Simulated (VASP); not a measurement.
A run of VASP 6.6.1 is set up as follows.

File INCAR:

```
SYSTEM = Mo
AGGAC = 1.0
AGGAX = 1.0
ALDAC = 0.0
ALDAX = 1.0
ALGO = Normal
EDIFF = 1E-6
ENCUT = 500
GGA = B5
GGA_COMPAT = .FALSE.
ISIF = 2
ISMEAR = 1
LASPH = .TRUE.
LCHARG = .FALSE.
LREAL = .FALSE.
LWAVE = .FALSE.
NBANDS = 13
NELM = 120
PREC = Accurate
SIGMA = 0.1
```

KPOINTS

```
k-points
0
G
  14 14 13
  0 0 0
```

File POSCAR:

```
Mo
1.0
    2.7355104000      0.0000000000      0.0000000000
   -1.3677552000      2.3690215000      0.0000000000
    0.0000000000      0.0000000000      2.5551807000
Mo
1
Direct
    0.0000000000      0.0000000000      0.5000000000
```

Potentials or basis: VASP PAW PBE potentials, release 64 (Mo_sv).

The run is started by

```sh
$ cat potpaw_PBE.64/Mo_sv/POTCAR > POTCAR
$ mpirun -np 1 vasp_std > vasp.out
```

Question: Estimate the pressure.

Answer: 13.7 GPa.

Question: Estimate the band gap on the k mesh.

Answer: Zero (bands 7 and 8 overlap by 1.91 eV).

Stress tensor (GPa, compression positive):
```
14.87  0.00  0.00
 0.00 14.87  0.00
 0.00  0.00 11.43
```

Caveat: the cell stands under pressure; the PAW data sets were made with another functional, which shifts forces and pressure a little.

Timing: the BLYP single point behind this took 27 s (wall time) on one MPI rank of Intel Xeon 8481C. The host was shared with other jobs, which can slow a run.
